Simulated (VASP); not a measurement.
# GaN (P1) in VASP: notebook, part 2 of 2

VASP 6.6.1.

### 3 Single point, PBE (atoms moved at random and the cell strained at random)

INCAR reads:

```
ALGO = Normal
EDIFF = 1E-7
ENCUT = 520
GGA = PE
ISIF = 2
ISMEAR = 0
LASPH = T
LCHARG = F
LREAL = F
LWAVE = F
NBANDS = 46
NELM = 100
PREC = Accurate
SIGMA = 0.05
```

KPOINTS reads:

```
k-points
0
Gamma
  6 6 6
```

POSCAR reads:

```
GaN
1.0
    4.6433495107     -0.0126334759      0.0716684589
    0.0126334759     -4.7517675494     -0.0275803129
   -0.0716684589     -0.0275803129     -4.4085729608
Ga N
4 4
Direct
    0.0221694156      0.0360284600      0.0737290655
    0.5541050876      0.5672170551      0.0141306166
    0.4645798812     -0.0477609578      0.4712124793
    0.0230948779      0.4900315776      0.4491921896
    0.7521164720      0.8622455395      0.6609382658
    0.2002804413      0.2238065138      0.7790752085
    0.2801264661      0.6600015112      0.3024358514
    0.7035273581      0.2084303005      0.2492863234
```

Potentials or basis: VASP PAW PBE potentials, release 64 (Ga_d, N).

Started as:

```console
> cat potpaw_PBE.64/Ga_d/POTCAR potpaw_PBE.64/N/POTCAR > POTCAR
> mpirun -np 1 vasp_std > vasp.out
```

OUTCAR:

```text
EDIFF = 1E-7
   ENCUT = 520
   GGA = PE
   ISIF = 2
   ISMEAR = 0
   LASPH = T
   LREAL = F
   NELM = 100
   PREC = Accurate

 ion  position               nearest neighbor table
   1  0.022  0.036  0.074-   6 1.79   8 1.88   5 2.34   7 2.35   3 2.68   4 2.74
   2  0.554  0.567  0.014-   7 1.88   8 2.09   5 2.30   3 2.78   4 2.88
   3  0.465  0.952  0.471-   5 1.61   7 1.79   8 1.93   6 2.27   1 2.68   2 2.78
   4  0.023  0.490  0.449-   7 1.59   6 2.06   8 2.18   1 2.74   2 2.88
   5  0.752  0.862  0.661-   3 1.61   2 2.30   1 2.34
   6  0.200  0.224  0.779-   1 1.79   4 2.06   3 2.27
   7  0.280  0.660  0.302-   4 1.59   3 1.79   2 1.88   1 2.35
   8  0.704  0.208  0.249-   1 1.88   3 1.93   2 2.09   4 2.18

  LATTYP: Found a triclinic cell.
 ALAT       =     6.3016367276
 B/A-ratio  =     0.6996978588
 C/A-ratio  =     0.7540682824
 COS(alpha) =     0.0120149966
 COS(beta)  =     0.0123046201
 COS(gamma) =     0.6763622950

  Lattice vectors:

 A1 = (  -4.5716810518,   0.0402137888,   4.3369045019)
 A2 = (   0.0716684589,   0.0275803129,   4.4085729608)
 A3 = (  -0.0126334759,   4.7517675494,   0.0275803129)

Analysis of symmetry for initial positions (statically):
=====================================================================
 Subroutine PRICEL returns:
 Original cell was already a primitive cell.

 Routine SETGRP: Setting up the symmetry group for a
 triclinic supercell.

 Subroutine GETGRP returns: Found  1 space group operations
 (whereof  1 operations were pure point group operations)
 out of a pool of  2 trial point group operations.

The static configuration has the point symmetry C_1 .

Analysis of symmetry for dynamics (positions and initial velocities):
=====================================================================
 Subroutine PRICEL returns:
 Original cell was already a primitive cell.

 Routine SETGRP: Setting up the symmetry group for a
 triclinic supercell.

 Subroutine GETGRP returns: Found  1 space group operations
 (whereof  1 operations were pure point group operations)
 out of a pool of  2 trial point group operations.

The dynamic configuration has the point symmetry C_1 .

 Subroutine INISYM returns: Found  1 space group operations
 (whereof  1 operations are pure point group operations),
 and found     1 'primitive' translations

----------------------------------------------------------------------------------------

                                     Primitive cell

  volume of cell :      97.2426

  direct lattice vectors                    reciprocal lattice vectors
     4.643349511 -0.012633476  0.071668459     0.215417499  0.000593076 -0.003505669
     0.012633476 -4.751767549 -0.027580313    -0.000593076 -0.210457280  0.001326276
    -0.071668459 -0.027580313 -4.408572961     0.003505669  0.001326276 -0.226896058

  length of vectors
     4.643919751  4.751864384  4.409241725     0.215446839  0.210462294  0.226927014

  position of ions in fractional coordinates (direct lattice)
     0.022169416  0.036028460  0.073729065
     0.554105088  0.567217055  0.014130617
     0.464579881  0.952239042  0.471212479
     0.023094878  0.490031578  0.449192190
     0.752116472  0.862245540  0.660938266
     0.200280441  0.223806514  0.779075208
     0.280126466  0.660001511  0.302435851
[... 41 lines left out ...]
  0.000000  0.000000  0.000000      1.000000
  0.166667 -0.000000  0.000000      2.000000
  0.333333  0.000000  0.000000      2.000000
  0.500000  0.000000  0.000000      1.000000
  0.000000  0.166667 -0.000000      2.000000
  0.166667  0.166667  0.000000      2.000000
[... 16 lines left out ...]
  0.333333  0.000000  0.166667      2.000000
  0.500000  0.000000  0.166667      2.000000
 [... further k-points ...]
   k-points           NKPTS =    112   k-points in BZ     NKDIM =    112   number of bands    NBANDS=     46
   number of dos      NEDOS =    301   number of ions     NIONS =      8
   total plane-waves  NPLWV =  46656
   dimension x,y,z NGX =    36 NGY =   36 NGZ =   36
   dimension x,y,z NGXF=    72 NGYF=   72 NGZF=   72
   ions per type =               4   4
   NGX,Y,Z   is equivalent  to a cutoff of  12.89, 12.59, 13.57 a.u.
   NGXF,Y,Z  is equivalent  to a cutoff of  25.78, 25.19, 27.15 a.u.
 SYSTEM =  unknown system
   PREC   = accura    normal or accurate (medium, high low for compatibility)
   ISTART =      0    job   : 0-new  1-cont  2-samecut
   ICHARG =      2    charge: 1-file 2-atom 10-const
   ISPIN  =      1    spin polarized calculation?
   LNONCOLLINEAR =      F non collinear calculations
   LSORBIT =      F    spin-orbit coupling
   LASPH  =      T    aspherical Exc in radial PAW
   ENCUT  =  520.0 eV  38.22 Ry    6.18 a.u.   8.63  8.84  8.20*2*pi/ulx,y,z
   NELM   =    100;   NELMIN=  2; NELMDL= -5     # of ELM steps
   EDIFF  = 0.1E-06   stopping-criterion for ELM
   LREAL  =      F    real-space projection
   EDIFFG = 0.1E-05   stopping-criterion for IOM
   NSW    =      0    number of steps for IOM
   IBRION =     -1    ionic relax: 0-MD 1-quasi-New 2-CG
   NFREE  =      0    steps in history (QN), initial steepest desc. (CG)
   ISIF   =      2    stress and relaxation
   ISYM   =      2    0-nonsym 1-usesym 2-fastsym
   POTIM  = 0.5000    time-step for ionic-motion
   TEBEG  =    0.0;   TEEND  =   0.0 temperature during run
   PSTRESS=    0.0 pullay stress
   NELECT =      72.0000    total number of electrons
   NUPDOWN=      -1.0000    fix difference up-down
   EMIN   =  10.00;   EMAX   =-10.00  energy-range for DOS
   EFERMI =   0.00;   METHOD = LEGACY
   ISMEAR =     0;   SIGMA  =   0.05  broadening in eV -4-tet -1-fermi 0-gaus
   EFERMI_NEDOS =   21; number of points for ismear=-14 and -15
   IALGO  =     38    algorithm
   IMIX   =      4    mixing-type and parameters
     AMIX     =   0.40;   BMIX     =  1.00
     AMIX_MAG =   1.60;   BMIX_MAG =  1.00
  volume/ion in A,a.u.               =      12.16        82.03
  Fermi-wavevector in a.u.,A,eV,Ry     =   1.481040  2.798760 29.844107  2.193480
  Thomas-Fermi vector in A             =   2.595000
   LORBIT       =      0    0 simple, 1 ext, 2 COOP (PROOUT), +10 PAW based schemes
   GGA     = PE    functional components
   LHFCALC =     F    Hartree Fock is set to
   AEXX    =    0.0000 exact exchange contribution
   IVDW    =     0    specifies the selected vdW correction
   LEPSILON=     F    determine dielectric tensor
   LRPA    =     F    only Hartree local field effects (RPA)
 non-spin polarized calculation
 Gauss-broadening in eV      SIGMA  =   0.05
  energy-cutoff  :      520.00
  volume of cell :       97.24
 maximum number of plane-waves:      2638
 NGX is ok and might be reduce to    36
   NGX = 17   NGY = 17   NGZ = 17

 number of electron      72.0000005 magnetization

 Free energy of the ion-electron system (eV)
  ---------------------------------------------------
  ext. energy  EPLUGINS =         0.00000000
  ---------------------------------------------------
  free energy    TOTEN  =       -39.60630286 eV

  energy without entropy =      -39.60570087  energy(sigma->0) =      -39.60600186

 E-fermi :   5.3197     XC(G=0): -11.3927

 val. band max:        5.2807077823   @ k =  -0.3333   0.0000   0.3333
 cond. band min:       5.7483791470   @ k =   0.0000   0.1667  -0.0000
 fundamental gap:      0.4676713647
 Fermi energy:         5.3196616171

 k-point     1 :       0.0000    0.0000    0.0000
  band No.  band energies     occupation
      1     -12.4111      2.00000
      2     -10.9047      2.00000
      3     -10.3915      2.00000
      4      -9.9751      2.00000
      5      -9.5696      2.00000
      6      -9.3958      2.00000
[... 1165 lines left out ...]
     45      13.6257      0.00000
     46      14.2767      0.00000

 [... further k-points ...]
[... 5 lines left out ...]
  --------------------------------------------------------------------------------------
  -------------------------------------------------------------------------------------
  Total       20.8448207      2.9862697      8.2152077     -3.9737489     -2.2527443     -2.8291344
  in kB      343.4411078     49.2020436    135.3544878    -65.4718373    -37.1164144    -46.6130689
  external PRESSURE =     175.9992131 kB  Pullay stress =       0.0000000 kB

 VOLUME and BASIS-vectors are now :
 -----------------------------------------------------------------------------
  energy-cutoff  :      520.00
  volume of cell :       97.24
      direct lattice vectors                 reciprocal lattice vectors
     4.643349511 -0.012633476  0.071668459     0.215417499  0.000593076 -0.003505669
     0.012633476 -4.751767549 -0.027580313    -0.000593076 -0.210457280  0.001326276
    -0.071668459 -0.027580313 -4.408572961     0.003505669  0.001326276 -0.226896058

 POSITION                                       TOTAL-FORCE (eV/Angst)
 -----------------------------------------------------------------------------------
      0.09811     -0.17351     -0.32444        -1.810324      1.537753      2.022173
      2.57906     -2.70267     -0.03823         0.008982      2.618227      2.556316
      2.13547     -4.54368     -2.07034        -5.840872     -5.605751      0.416131
      0.08124     -2.34120     -1.99216        -7.965038      5.274915     -6.559102
      3.45586     -4.12492     -2.88367         7.863313      6.285289     -7.472057
      0.87696     -1.08749     -3.42643         2.493176     -2.022809      2.308607
      1.28739     -3.14805     -1.33144         4.001970     -5.112803      5.768518
      3.25149     -1.00618     -1.05432         1.248794     -2.974820      0.959414
 -----------------------------------------------------------------------------------
    total drift:                               -0.000913      0.001130     -0.000592

  FREE ENERGIE OF THE ION-ELECTRON SYSTEM (eV)
  ---------------------------------------------------
  free  energy   TOTEN  =       -39.6063028639 eV

  energy  without entropy=      -39.6057008656  energy(sigma->0) =      -39.60600186
```

It took 6.7 min on 1 thread of AMD EPYC 9R14 (Zen 4), shared host; peak memory 0.42 GiB.

What came out:

```yaml
Free_energy: -39.6063 eV
Pressure: 17.6 GPa
Largest_force: 12.537 eV/Å
Band_gap_on_the_k_mesh: zero (bands 36 and 37 overlap by 0.03 eV)
```

Forces on the atoms (eV/Å):
```
Ga  -1.810  1.538  2.022
Ga   0.009  2.618  2.556
Ga  -5.841 -5.606  0.416
Ga  -7.965  5.275 -6.559
N    7.863  6.285 -7.472
N    2.493 -2.023  2.309
N    4.002 -5.113  5.769
N    1.249 -2.975  0.959
```

Caveat: the cell differs from its parent crystal (atoms moved at random and the cell strained at random); the stress differs along the axes, from 5 to 34 GPa; semilocal functionals underestimate gaps, and a narrow one can read as zero; forces of over 1 eV/Å act on the atoms, so gaps and moduli don't describe the material at rest.

The gap in the log of VASP goes by the Fermi energy; the results here count the filled bands.